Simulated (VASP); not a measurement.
Write the native input for VASP 6.6.1 that does the following.

```
Task                   : single point
Functional             : LDA
Potentials or basis    : VASP PAW LDA potentials, release 64 (Ca_sv, Al, Si, H)
Cutoff                 : 520 eV
k mesh                 : 9 × 9 × 8
Occupations            : gaussian, width 0.03 eV
Spin                   : no spin polarisation
Dipole correction      : no
Further INCAR settings : ALGO = Normal; EDIFF = 1e-06; NBANDS = 17
```

The structure of CaAlSiH lies in POSCAR:

```
CaAlSiH
1.0
    4.0895539121      0.0000000000      0.0000000000
   -2.0447769561      3.5416575780      0.0000000000
    0.0000000000      0.0000000000      4.4575778630
Ca Al Si H
1 1 1 1
Direct
    1.0004543139      0.0009086279      0.0070869358
    0.6669520183      0.3339040366      0.4641972688
    0.3342957939      0.6685915877      0.5658519479
    0.6141488848      0.2282977697      0.0695638475
```

This cell differs from its parent crystal: atoms displaced along a vibrational mode.

The input as run:

INCAR

```
SYSTEM = CaAlSiH
PREC     = Accurate       ! precision mode
ENCUT    = 520            ! plane-wave cutoff, eV
EDIFF    = 1E-6           ! SCF threshold, eV
ISMEAR   = 0              ! smearing method
SIGMA    = 0.03           ! smearing width, eV
LREAL    = .FALSE.        ! projectors in reciprocal space
LASPH    = .TRUE.         ! aspherical terms in the spheres
NELM     = 100            ! most SCF steps
ALGO     = Normal         ! electronic algorithm
ISIF     = 2              ! what is computed and relaxed
LWAVE    = .FALSE.        ! write WAVECAR
LCHARG   = .FALSE.        ! write CHGCAR
NBANDS   = 17             ! bands
```

KPOINTS

```
Automatic mesh
0
G
  9 9 8
  0 0 0
```

Potentials or basis: VASP PAW LDA potentials, release 64 (Ca_sv, Al, Si, H).

The run is started by

```bash
$ cat potpaw_LDA.64/Ca_sv/POTCAR potpaw_LDA.64/Al/POTCAR potpaw_LDA.64/Si/POTCAR potpaw_LDA.64/H/POTCAR > POTCAR
$ mpirun -np 1 vasp_std > vasp.out
```

It gave:

```
Pressure               : 0.4 GPa
Largest force          : 0.668 eV/Å
Band gap on the k mesh : 0.34 eV (least direct gap 1.22 eV)
```

Caveat: the cell differs from its parent crystal (atoms displaced along a vibrational mode); an odd mesh through Γ misses points on the zone boundary, where band edges can lie.

It took 2.6 min on 1 thread of Intel(R) Xeon(R) Platinum 8375C CPU @ 2.90GHz (Ice Lake) (shared host), peak memory 0.34 GiB.
